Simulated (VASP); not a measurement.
# P (Cmme) in VASP: a series of runs

P is run at these levels: PBE; tasks: single point, relaxation of cell and atoms.

Everything below comes from runs of VASP 6.6.1. Logs are shortened: lines on timing, memory, paths and dates and some standing lists are left out, and cuts for length are marked.

### Step 1. The cell of the first run

It takes space group Cmme (No. 67, orthorhombic). The conventional cell has a = 3.933 Å, b = 6.907 Å, c = 3.724 Å, α = 90.00°, β = 90.00°, γ = 90.00°. P (site symmetry mm2) has 10 P at 2.18 to 2.96 Å within 3.0 Å. Within 2.6 Å of P (site symmetry 2/m) lie 4 P at 1.97 to 2.18 Å.

The cell was generated, and may not be a known phase.

### Step 2. Single point, PBE

The input, INCAR:

```
SYSTEM = P
PREC     = Accurate       ! precision mode
ENCUT    = 520            ! plane-wave cutoff, eV
EDIFF    = 1E-7           ! SCF threshold, eV
ISMEAR   = 0              ! smearing method
SIGMA    = 0.1            ! smearing width, eV
LREAL    = .FALSE.        ! projectors in reciprocal space
LASPH    = .TRUE.         ! aspherical terms in the spheres
NELM     = 60             ! most SCF steps
ALGO     = Normal         ! electronic algorithm
ISIF     = 2              ! what is computed and relaxed
LWAVE    = .FALSE.        ! write WAVECAR
LCHARG   = .FALSE.        ! write CHGCAR
GGA      = PE             ! functional
NBANDS   = 18             ! bands
```

The input, KPOINTS:

```
regular mesh
0
G
  6 6 6
  0 0 0
```

The input, POSCAR:

```
P
1.0
    1.9664915900     -3.4536998800      0.0000000000
    1.9664915900      3.4536998800      0.0000000000
    0.0000000000      0.0000000000      3.7240019200
P
4
Direct
    0.7500000000      0.2500000000      0.3554073800
    0.2500000000      0.7500000000      0.6445926200
    0.0000000000      0.0000000000      0.0000000000
    0.5000000000      0.5000000000      0.0000000000
```

Potentials or basis: VASP PAW PBE potentials, release 64 (P).

Command:

```sh
$ cat potpaw_PBE.64/P/POTCAR > POTCAR
$ mpirun -np 1 vasp_std > vasp.out
```

OUTCAR:

```text
SYSTEM = P
   PREC = Accurate
   ENCUT = 520
   EDIFF = 1E-7
   ISMEAR = 0
   LREAL = .FALSE.
   LASPH = .TRUE.
   NELM = 60
   ISIF = 2
   GGA = PE

 ion  position               nearest neighbor table
   1  0.750  0.250  0.355-   3 2.18   4 2.18   2 2.24   2 2.24   4 2.93   4 2.93   3 2.93   3 2.93
                             3 2.96   4 2.96
   2  0.250  0.750  0.645-   3 2.18   4 2.18   1 2.24   1 2.24   3 2.93   3 2.93   4 2.93   4 2.93
                             4 2.96   3 2.96
   3  0.000  0.000  0.000-   4 1.97   4 1.97   1 2.18   2 2.18   1 2.93   1 2.93   2 2.93   2 2.93
                             1 2.96   2 2.96
   4  0.500  0.500  0.000-   3 1.97   3 1.97   1 2.18   2 2.18   2 2.93   2 2.93   1 2.93   1 2.93
                             1 2.96   2 2.96

  LATTYP: Found a base centered orthorhombic cell.
 ALAT       =     3.9329831800
 B/A-ratio  =     1.7562749302
 C/A-ratio  =     0.9468644410

  Lattice vectors:

 A1 = (   1.9664915900,  -3.4536998800,   0.0000000000)
 A2 = (   1.9664915900,   3.4536998800,   0.0000000000)
 A3 = (   0.0000000000,   0.0000000000,   3.7240019200)

Analysis of symmetry for initial positions (statically):
=====================================================================
 Subroutine PRICEL returns:
 Original cell was already a primitive cell.

 Routine SETGRP: Setting up the symmetry group for a
 base centered orthorhombic supercell.

 Subroutine GETGRP returns: Found  8 space group operations
 (whereof  4 operations were pure point group operations)
 out of a pool of  8 trial point group operations.

The static configuration has the point symmetry C_2h.
 The point group associated with its full space group is D_2h.

Analysis of symmetry for dynamics (positions and initial velocities):
=====================================================================
 Subroutine PRICEL returns:
 Original cell was already a primitive cell.

 Routine SETGRP: Setting up the symmetry group for a
 base centered orthorhombic supercell.

 Subroutine GETGRP returns: Found  8 space group operations
 (whereof  4 operations were pure point group operations)
 out of a pool of  8 trial point group operations.

The dynamic configuration has the point symmetry C_2h.
 The point group associated with its full space group is D_2h.

 Subroutine INISYM returns: Found  8 space group operations
 (whereof  4 operations are pure point group operations),
 and found     1 'primitive' translations

----------------------------------------------------------------------------------------

                                     Primitive cell

  volume of cell :      50.5844

  direct lattice vectors                    reciprocal lattice vectors
     1.966491590 -3.453699880  0.000000000     0.254259923 -0.144772278  0.000000000
     1.966491590  3.453699880  0.000000000     0.254259923  0.144772278  0.000000000
     0.000000000  0.000000000  3.724001920     0.000000000  0.000000000  0.268528326

  length of vectors
     3.974309001  3.974309001  3.724001920     0.292586946  0.292586946  0.268528326

  position of ions in fractional coordinates (direct lattice)
     0.750000000  0.250000000  0.355407380
     0.250000000  0.750000000  0.644592620
     0.000000000  0.000000000  0.000000000
     0.500000000  0.500000000  0.000000000

  ion indices of the primitive-cell ions
   primitive index   ion index
                 1           1
                 2           2
                 3           3
                 4           4

----------------------------------------------------------------------------------------

 KPOINTS: regular mesh

Automatic generation of k-mesh.
 Grid dimensions read from file:
 generate k-points for:    6    6    6

 Generating k-lattice:

  Cartesian coordinates                     Fractional coordinates (reciprocal lattice)
     0.042376654 -0.024128713  0.000000000     0.166666667  0.000000000  0.000000000
     0.042376654  0.024128713  0.000000000     0.000000000  0.166666667  0.000000000
     0.000000000  0.000000000  0.044754721     0.000000000  0.000000000  0.166666667

  Length of vectors
     0.048764491  0.048764491  0.044754721

  Shift w.r.t. Gamma in fractional coordinates (k-lattice)
     0.000000000  0.000000000  0.000000000

 Subroutine IBZKPT returns following result:
 ===========================================

 Found     52 irreducible k-points:

 Following reciprocal coordinates:
            Coordinates               Weight
  0.000000  0.000000  0.000000      1.000000
  0.166667  0.000000  0.000000      4.000000
  0.333333 -0.000000  0.000000      4.000000
  0.500000  0.000000  0.000000      2.000000
  0.166667  0.166667  0.000000      2.000000
  0.333333  0.166667  0.000000      4.000000
[... 16 lines left out ...]
  0.333333  0.333333  0.166667      4.000000
  0.500000  0.333333  0.166667      8.000000
 [... further k-points ...]
   k-points           NKPTS =     52   k-points in BZ     NKDIM =     52   number of bands    NBANDS=     18
   number of dos      NEDOS =    301   number of ions     NIONS =      4
   total plane-waves  NPLWV =  25200
   dimension x,y,z NGX =    30 NGY =   30 NGZ =   28
   dimension x,y,z NGXF=    60 NGYF=   60 NGZF=   56
   ions per type =               4
   NGX,Y,Z   is equivalent  to a cutoff of  12.55, 12.55, 12.50 a.u.
   NGXF,Y,Z  is equivalent  to a cutoff of  25.10, 25.10, 25.00 a.u.
 SYSTEM =  P
   PREC   = accura    normal or accurate (medium, high low for compatibility)
   ISTART =      0    job   : 0-new  1-cont  2-samecut
   ICHARG =      2    charge: 1-file 2-atom 10-const
   ISPIN  =      1    spin polarized calculation?
   LNONCOLLINEAR =      F non collinear calculations
   LSORBIT =      F    spin-orbit coupling
   LASPH  =      T    aspherical Exc in radial PAW
   ENCUT  =  520.0 eV  38.22 Ry    6.18 a.u.   7.39  7.39  6.92*2*pi/ulx,y,z
   NELM   =     60;   NELMIN=  2; NELMDL= -5     # of ELM steps
   EDIFF  = 0.1E-06   stopping-criterion for ELM
   LREAL  =      F    real-space projection
   EDIFFG = 0.1E-05   stopping-criterion for IOM
   NSW    =      0    number of steps for IOM
   IBRION =     -1    ionic relax: 0-MD 1-quasi-New 2-CG
   NFREE  =      0    steps in history (QN), initial steepest desc. (CG)
   ISIF   =      2    stress and relaxation
   ISYM   =      2    0-nonsym 1-usesym 2-fastsym
   POTIM  = 0.5000    time-step for ionic-motion
   TEBEG  =    0.0;   TEEND  =   0.0 temperature during run
   PSTRESS=    0.0 pullay stress
   NELECT =      20.0000    total number of electrons
   NUPDOWN=      -1.0000    fix difference up-down
   EMIN   =  10.00;   EMAX   =-10.00  energy-range for DOS
   EFERMI =   0.00;   METHOD = LEGACY
   ISMEAR =     0;   SIGMA  =   0.10  broadening in eV -4-tet -1-fermi 0-gaus
   EFERMI_NEDOS =   21; number of points for ismear=-14 and -15
   IALGO  =     38    algorithm
   IMIX   =      4    mixing-type and parameters
     AMIX     =   0.40;   BMIX     =  1.00
     AMIX_MAG =   1.60;   BMIX_MAG =  1.00
  volume/ion in A,a.u.               =      12.65        85.34
  Fermi-wavevector in a.u.,A,eV,Ry     =   1.201561  2.270622 19.643409  1.443750
  Thomas-Fermi vector in A             =   2.337367
   LORBIT       =      0    0 simple, 1 ext, 2 COOP (PROOUT), +10 PAW based schemes
   GGA     = PE    functional components
   LHFCALC =     F    Hartree Fock is set to
   AEXX    =    0.0000 exact exchange contribution
   IVDW    =     0    specifies the selected vdW correction
   LEPSILON=     F    determine dielectric tensor
   LRPA    =     F    only Hartree local field effects (RPA)
 non-spin polarized calculation
 Gauss-broadening in eV      SIGMA  =   0.10
  energy-cutoff  :      520.00
  volume of cell :       50.58
 maximum number of plane-waves:      1388
 NGX is ok and might be reduce to    30

 number of electron      20.0000001 magnetization

 Free energy of the ion-electron system (eV)
  ---------------------------------------------------
  ext. energy  EPLUGINS =         0.00000000
  ---------------------------------------------------
  free energy    TOTEN  =       -17.65757962 eV

  energy without entropy =      -17.65076484  energy(sigma->0) =      -17.65417223

 E-fermi :  11.7476     XC(G=0): -11.8333

 val. band max:       11.7311782518   @ k =   0.1667   0.0000   0.3333
 cond. band min:      11.8426899511   @ k =  -0.1667   0.1667   0.1667
 fundamental gap:      0.1115116993
 Fermi energy:        11.7476376076

 k-point     1 :       0.0000    0.0000    0.0000
  band No.  band energies     occupation
      1      -6.8555      2.00000
      2       1.2045      2.00000
      3       1.9177      2.00000
      4       3.3908      2.00000
      5       4.2123      2.00000
      6       4.6533      2.00000
[... 10 lines left out ...]
     17      16.2863      0.00000
     18      16.7037      0.00000

 k-point     2 :       0.1667    0.0000    0.0000
  band No.  band energies     occupation
      1      -6.5296      2.00000
      2       0.7558      2.00000
      3       1.1055      2.00000
      4       2.0439      2.00000
      5       4.4417      2.00000
      6       4.8640      2.00000
[... 10 lines left out ...]
     17      17.0896      0.00000
     18      18.7067      0.00000

 k-point     3 :       0.3333   -0.0000    0.0000
  band No.  band energies     occupation
      1      -5.5581      2.00000
      2      -1.7953      2.00000
      3       0.9611      2.00000
      4       1.4276      2.00000
      5       5.1387      2.00000
      6       5.1826      2.00000
[... 10 lines left out ...]
     17      19.3281      0.00000
     18      19.6938      0.00000

 k-point     4 :       0.5000    0.0000    0.0000
  band No.  band energies     occupation
      1      -3.9628      2.00000
      2      -3.9628      2.00000
      3       1.0306      2.00000
      4       1.0306      2.00000
      5       5.7829      2.00000
      6       5.7829      2.00000
[... 10 lines left out ...]
     17      19.2183      0.00000
     18      19.2183      0.00000

 k-point     5 :       0.1667    0.1667    0.0000
  band No.  band energies     occupation
      1      -5.8616      2.00000
      2      -0.6182      2.00000
      3      -0.1594      2.00000
      4       2.1481      2.00000
      5       4.9356      2.00000
      6       4.9425      2.00000
[... 10 lines left out ...]
     17      16.6880      0.00000
     18      19.5476      0.00000

 k-point     6 :       0.3333    0.1667    0.0000
  band No.  band energies     occupation
      1      -4.5586      2.00000
      2      -2.8200      2.00000
      3      -0.9953      2.00000
      4       2.9255      2.00000
      5       5.6305      2.00000
      6       5.7551      2.00000
[... 307 lines left out ...]
 k-point    21 :      -0.3333    0.1667    0.1667
  band No.  band energies     occupation
      1      -5.6985      2.00000
      2      -1.0579      2.00000
      3       0.0496      2.00000
      4       2.3120      2.00000
      5       5.0288      2.00000
      6       5.7030      2.00000
[... 10 lines left out ...]
     17      19.3312      0.00000
     18      19.6464      0.00000

 k-point    22 :      -0.1667    0.1667    0.1667
  band No.  band energies     occupation
      1      -6.3181      2.00000
      2      -0.7185      2.00000
      3       1.8896      2.00000
      4       2.9513      2.00000
      5       3.9683      2.00000
      6       5.7681      2.00000
[... 10 lines left out ...]
     17      17.7849      0.00000
     18      19.7322      0.00000

 k-point    23 :       0.3333    0.3333    0.1667
  band No.  band energies     occupation
      1      -3.3750      2.00000
      2      -2.8035      2.00000
      3      -2.4837      2.00000
      4       3.3520      2.00000
      5       4.7075      2.00000
      6       4.8257      2.00000
[... 10 lines left out ...]
     17      19.3216      0.00000
     18      20.5809      0.00000

 k-point    24 :       0.5000    0.3333    0.1667
  band No.  band energies     occupation
      1      -4.5749      2.00000
      2      -2.6860      2.00000
      3      -0.6168      2.00000
      4       2.9038      2.00000
      5       4.6441      2.00000
      6       5.6846      2.00000
[... 10 lines left out ...]
     17      18.6923      0.00000
     18      20.0349      0.00000

 [... further k-points ...]

------------------------ aborting loop because EDIFF is reached ----------------------------------------

  FORCE on cell =-STRESS in cart. coord.  units (eV):
  Direction    XX          YY          ZZ          XY          YZ          ZX
  --------------------------------------------------------------------------------------
  -------------------------------------------------------------------------------------
  Total       23.5619830     11.5831354      6.0572703      0.0000000     -0.0000000      0.0000000
  in kB      746.2869382    366.8767045    191.8540418      0.0000000     -0.0000000      0.0000000
  external PRESSURE =     435.0058948 kB  Pullay stress =       0.0000000 kB

 VOLUME and BASIS-vectors are now :
 -----------------------------------------------------------------------------
  energy-cutoff  :      520.00
  volume of cell :       50.58
      direct lattice vectors                 reciprocal lattice vectors
     1.966491590 -3.453699880  0.000000000     0.254259923 -0.144772278  0.000000000
     1.966491590  3.453699880  0.000000000     0.254259923  0.144772278  0.000000000
     0.000000000  0.000000000  3.724001920     0.000000000  0.000000000  0.268528326

 POSITION                                       TOTAL-FORCE (eV/Angst)
 -----------------------------------------------------------------------------------
      1.96649     -1.72685      1.32354         0.000000     -0.000000      1.822298
      1.96649      1.72685      2.40046         0.000000     -0.000000     -1.822298
      0.00000      0.00000      0.00000         0.000000     -0.000000      0.000000
      1.96649      0.00000      0.00000         0.000000      0.000000      0.000000
 -----------------------------------------------------------------------------------
    total drift:                               -0.000000     -0.000000      0.000000

  FREE ENERGIE OF THE ION-ELECTRON SYSTEM (eV)
  ---------------------------------------------------
  free  energy   TOTEN  =       -17.6575796150 eV

  energy  without entropy=      -17.6507648416  energy(sigma->0) =      -17.65417223
```

Wall time 44 s (1 thread of Intel Xeon Platinum 8488C (Sapphire Rapids), shared host); peak memory 0.17 GiB.

Results:

```yaml
Free_energy: -17.6576 eV
Pressure: 43.5 GPa
Largest_force: 1.822 eV/Å
Band_gap_on_the_k_mesh: zero (bands 10 and 11 overlap by 4.20 eV)
```

Forces in eV/Å, atoms in the order of the input:
```
P    0.000  0.000  1.822
P    0.000  0.000 -1.822
P    0.000  0.000  0.000
P    0.000  0.000  0.000
```

Stress tensor (GPa, compression positive):
```
74.63  0.00  0.00
 0.00 36.69  0.00
 0.00  0.00 19.19
```

Levels at points of the mesh, in eV from the Fermi level:
| k point | band 8 | band 9 | band 10 | band 11 | band 12 | band 13 |
| --- | --- | --- | --- | --- | --- | --- |
| (0.00, 0.00, 0.00) | -4.37 | -2.97 | 1.51 | 1.59 | 3.14 | 3.24 |
| (0.50, 0.00, 0.00) | -3.72 | -1.67 | -1.67 | 2.09 | 2.09 | 3.33 |
| (0.50, 0.50, 0.00) | -3.27 | -3.19 | 0.25 | 0.43 | 0.56 | 1.56 |
| (0.00, 0.00, 0.50) | -4.61 | -2.99 | -2.21 | -2.17 | -1.64 | -1.44 |
| (0.50, 0.00, 0.50) | -5.32 | 0.66 | 0.66 | 3.80 | 3.80 | 4.48 |
| (0.50, 0.50, 0.50) | -5.12 | 1.32 | 2.03 | 3.42 | 3.46 | 5.00 |

Caveat: the stress differs along the axes, from 19 to 75 GPa; forces of over 1 eV/Å act on the atoms, so gaps and moduli don't describe the material at rest.

(Continued in part 2 of 2.)

The gap in the log of VASP goes by the Fermi energy; the results here count the filled bands.